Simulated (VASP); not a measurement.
Wanted: the native input for a VASP 6.6.1 run.

* Task: single point
* Functional: PBE
* Potentials or basis: VASP PAW PBE potentials, release 64 (Mg, F)
* Cutoff: 600 eV
* k mesh: 6 × 6 × 2
* Occupations: gaussian, width 0.1 eV
* Spin: no spin polarisation
* Dipole correction: no
* Further INCAR settings: ALGO = Normal; EDIFF = 1e-06; NBANDS = 25

The structure of MgF2 lies in POSCAR:

```
MgF2
1.0
   -3.0908841738     -0.0022086689     -0.0000342323
    1.5472937464      2.5430374258     -2.1525435139
   -0.0037482413     -5.0780160052     -4.2982390883
Mg F
2 4
Direct
    0.3230935227      0.6461617840      0.8230583091
    0.8230869071      0.6461813618      0.3230625713
    0.2635826085      0.5275651773      0.5063880572
    0.7635965920      0.5275754462      0.0063896459
    0.0065866006      0.0127917683      0.7638152174
    0.5065884139      0.0127937523      0.2638208440
```

The input as run:

INCAR

```
SYSTEM = MgF2
ALGO     = Normal         ! electronic algorithm
EDIFF    = 1E-6           ! SCF threshold, eV
ENCUT    = 600            ! plane-wave cutoff, eV
GGA      = PE             ! functional
GGA_COMPAT= .FALSE.      
ISIF     = 2              ! what is computed and relaxed
ISMEAR   = 0              ! smearing method
LASPH    = .TRUE.         ! aspherical terms in the spheres
LCHARG   = .FALSE.        ! write CHGCAR
LREAL    = .FALSE.        ! projectors in reciprocal space
LWAVE    = .FALSE.        ! write WAVECAR
NBANDS   = 25             ! bands
NELM     = 120            ! most SCF steps
PREC     = Accurate       ! precision mode
SIGMA    = 0.1            ! smearing width, eV
```

KPOINTS

```
k-points
0
G
  6 6 2
  0 0 0
```

Potentials or basis: VASP PAW PBE potentials, release 64 (Mg, F).

The run is started by

```console
$ cat potpaw_PBE.64/Mg/POTCAR potpaw_PBE.64/F/POTCAR > POTCAR
$ mpirun -np 1 vasp_std > vasp.out
```

It gave:

```yaml
Pressure: -0.9 GPa
Largest_force: 0.016 eV/Å
Band_gap_on_the_k_mesh: 5.72 eV
```

Caveat: the k points lie up to 0.48 Å⁻¹ apart.

Run time: 2 min on 1 thread of Intel Xeon 8259CL, on a shared host, peak memory 0.24 GiB.
